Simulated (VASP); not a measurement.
Tb, 1 atom in the cell. The structure is cubic, space group Fm-3m (No. 225). Conventional cell: a = 4.943 Å, b = 4.943 Å, c = 4.943 Å, α = 90.00°, β = 90.00°, γ = 90.00°. Within 4.6 Å of Tb (site symmetry m-3m) lie 12 Tb at 3.50 Å.  This cell differs from its parent crystal: volume scaled by 0.95.

```yaml
Program: VASP 6.6.1
Task: single point
Functional: PBE
Potentials_or_basis: VASP PAW PBE potentials, release 64 (Tb)
Cutoff: 520 eV
k_mesh: 15 × 15 × 15
Occupations: fermi-dirac, width 0.05 eV
Spin: collinear spin, ferromagnetic start
Starting_moments: "[6.0] μB"
Dipole_correction: no
Further_INCAR_settings: ALGO = Normal; EDIFF = 1e-06; NBANDS = 20
```

Potentials or basis: VASP PAW PBE potentials, release 64 (Tb).

The run is started by

```bash
$ cat potpaw_PBE.64/Tb/POTCAR > POTCAR
$ mpirun -np 1 vasp_std > vasp.out
```

Hardware: 1 thread of AMD EPYC 9R45, with other jobs on the host.

Task: How long does it take, and how much memory?

Result: Wall time 14 min on 1 thread of AMD EPYC 9R45, on a shared host, peak memory 0.25 GiB. Counts: scf iterations 33, k points 120.
